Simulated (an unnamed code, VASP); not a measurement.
Two plane-wave programs on LiSi2C2

INCAR

```
SYSTEM = LiSi2C2
  PREC = Accurate
  ENCUT = 910
  EDIFF = 1E-7
  ISMEAR = 0
  SIGMA = 0.1
  LREAL = .FALSE.
  LASPH = .TRUE.
  NELM = 120
  ALGO = Normal
  ISIF = 3
  LWAVE = .FALSE.
  LCHARG = .FALSE.
  GGA = PE
  IBRION = 2
  NSW = 90
  EDIFFG = -0.04
  GGA_COMPAT = .FALSE.
  NELMIN = 4
```

File KPOINTS:

```
Automatic mesh
0
G
  6 6 4
  0 0 0
```

File POSCAR:

```
LiSi2C2
1.0
    2.9203300000     -2.0546970600      0.0000000000
    2.9203300000      2.0546970600      0.0000000000
    0.0000000000      0.0000000000      4.1093941300
Li Si C
1 2 2
Direct
    0.8582508400      0.8582508400      0.5297740000
    0.5000000000      0.5000000000      0.2797740000
    0.5000000000      0.5000000000      0.7202260000
    0.1839420200      0.8160579800      0.0000000000
    0.8160579800      0.1839420200      0.0000000000
```

Input for the unnamed code:

```yaml
crystal:
  lattice:
    - [2.92033, -2.05469706, 0.0]
    - [2.92033, 2.05469706, 0.0]
    - [0.0, 0.0, 4.10939413]
  atoms:
    - { symbol: Li, position: [0.85825084, 0.85825084, 0.529774] }
    - { symbol: Si, position: [0.5, 0.5, 0.279774] }
    - { symbol: Si, position: [0.5, 0.5, 0.720226] }
    - { symbol: C, position: [0.18394202, 0.81605798, 0.0] }
    - { symbol: C, position: [0.81605798, 0.18394202, 0.0] }
basis:
  ecutwfc: 420
kpoints:
  mp_grid: { grid: [6, 6, 4] }
hamiltonian:
  xc: pbe
scf:
  occupations: { method: gaussian, width: 0.1 }
  lower_state_search: "off"
output:
  forces: true
  stress: true
  eigenvalues: true
relax:
  adjacent_minimum: "off"
  f_tol: 0.04
  max_steps: 70
  cell: { stress_tol: 0.4 }
```

Alike in both runs: task relaxation of cell and atoms; functional PBE; k mesh 6 × 6 × 4; occupations gaussian, width 0.1 eV; no spin polarisation.

|  | VASP | unnamed code |
| --- | --- | --- |
| version | VASP 6.6.1 | unnamed code |
| potentials or method | VASP PAW PBE potentials, release 64 (Li_sv, Si, C_h), cutoff 910 eV | scalar-relativistic, plane waves, PAW |
| valence electrons in the cell | 19 | 19 |

|  | VASP | unnamed code | unnamed code less VASP |
| --- | --- | --- | --- |
| gap on the k mesh at the Fermi level, each at its own relaxed structure (eV) | none | none | - |
| relaxed volume (Å³/atom) | 14.95 | 13.63 | -1.312 |
| relaxed length of the cell vector where the two differ most in proportion (Å) | 4.523 | 5.193 | +0.6704 |

A gap of «none» marks a metal or a gap that the smearing closes. One of these differences is far larger than is usual between the two programs; its cause wasn't traced.

The k mesh is coarse, so the values compare programs but aren't converged. Noted on VASP's run: the cutoff is under 1.25 times that of the potentials, so the pressure is a little rough; the volume moved by over 15 %.

Time and hardware:

- unnamed code: 6.1 min of wall time on 1 thread of an Arm Neoverse N1, started by `dft run input.yaml --threads 1 --pin off --max-ram 2560MiB --backend cpu --events-out ev --progress --plain --runs-dir out`.

Each time is that of a single run on a host shared with other jobs, which can slow it. The unnamed code's time covers its whole relaxation, of 38 steps. The unnamed code was a development build.
